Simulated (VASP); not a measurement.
Input of a VASP 6.6.1 run:

INCAR

```
ALGO     = Normal         # electronic algorithm
EDIFF    = 1E-6           # SCF threshold, eV
ENCUT    = 600            # plane-wave cutoff, eV
GGA      = PE             # functional
GGA_COMPAT= F            
ISIF     = 2              # what is computed and relaxed
ISMEAR   = -1             # smearing method
LASPH    = T              # aspherical terms in the spheres
LCHARG   = T              # write CHGCAR
LELF     = T              # ELF
LREAL    = F              # projectors in reciprocal space
LVHAR    = T            
LWAVE    = F              # write WAVECAR
NBANDS   = 40             # bands
NELM     = 120            # most SCF steps
PREC     = Accurate       # precision mode
SIGMA    = 0.1            # smearing width, eV
```

KPOINTS

```
k-points
0
Gamma
  5 5 5
```

The input POSCAR:

```
Mo3N4
1.0
    4.0973500000      0.0000000000      0.0000000000
    0.0000000000      4.0973500000      0.0000000000
    0.0000000000      0.0000000000      4.0973500000
N Mo
4 3
Direct
    0.5000000000      0.5000000000      0.5000000000
    0.5000000000      0.0000000000      0.0000000000
    0.0000000000      0.5000000000      0.0000000000
    0.0000000000      0.0000000000      0.5000000000
    0.5000000000      0.5000000000      0.0000000000
    0.0000000000      0.5000000000      0.5000000000
    0.5000000000      0.0000000000      0.5000000000
```

Potentials or basis: VASP PAW PBE potentials, release 64 (N, Mo_sv).

Run with:

```bash
$ cat potpaw_PBE.64/N/POTCAR potpaw_PBE.64/Mo_sv/POTCAR > POTCAR
$ mpirun -np 1 vasp_std > vasp.out
```

(1) What does it give for the pressure?

(2) Estimate the band gap on the k mesh.

Answers

(1) 28.5 GPa.

(2) zero (bands 31 and 32 overlap by 2.12 eV).

Caveat: the cell stands under pressure.

Cost: the PBE single point behind this (7 atoms in its input) needed 47 s of wall time on one MPI rank of Intel Xeon 8481C. The host was shared, so the time is rough.
